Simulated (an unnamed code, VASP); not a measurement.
Two plane-wave programs on KNbO2

```
K Nb O
1.0
     3.51508    0.00000    0.00000
    -1.75754    3.04415    0.00000
     0.00000    0.00000    6.91849
K Nb O
1 1 2
Direct
  0.66667 0.33333 0.85929
  0.66667 0.33333 0.23904
  0.33333 0.66667 0.91870
  0.00000 0.00000 0.62061
```

Alike in both runs: task single point; functional PBE; k mesh 6 × 6 × 4; occupations gaussian, width 0.1 eV; no spin polarisation.

|  | VASP | unnamed code |
| --- | --- | --- |
| version | VASP 6.6.1 | unnamed code |
| potentials or method | VASP PAW PBE potentials, release 64 (K_sv, Nb_sv, O), cutoff 520 eV | scalar-relativistic, plane waves, PAW |
| valence electrons in the cell | 34 | 34 |

The unnamed code gave:

```
gap on the k mesh at the Fermi level (eV)                     : none
pressure (GPa)                                                : 0.2
traceless stress, the component that is largest in VASP (GPa) : -15.76
rms of the force components (eV/Å)                            : 2.387
```

Problem. What did VASP give for the same quantities?

Solution. gap on the k mesh at the Fermi level (eV): none; pressure (GPa): 1.0; traceless stress, the component that is largest in VASP (GPa): -16.24; rms of the force components (eV/Å): 2.430.

Atom by atom the forces differ by 0.045 eV/Å (rms over components). A gap of «none» marks a metal or a gap that the smearing closes.

Cost of the runs:

- unnamed code: 2.3 s of wall time on 1 thread of an Intel Xeon 6975P-C (Granite Rapids), started by `dft run input.yaml --threads 1 --pin off --max-ram 2560MiB --backend cpu --events-out ev --progress --plain --runs-dir out`.

Each time is that of a single run on a shared host, so it is rough. A run may also have computed things that aren't shown. The unnamed code was a development build. These times show the scale of the cost.
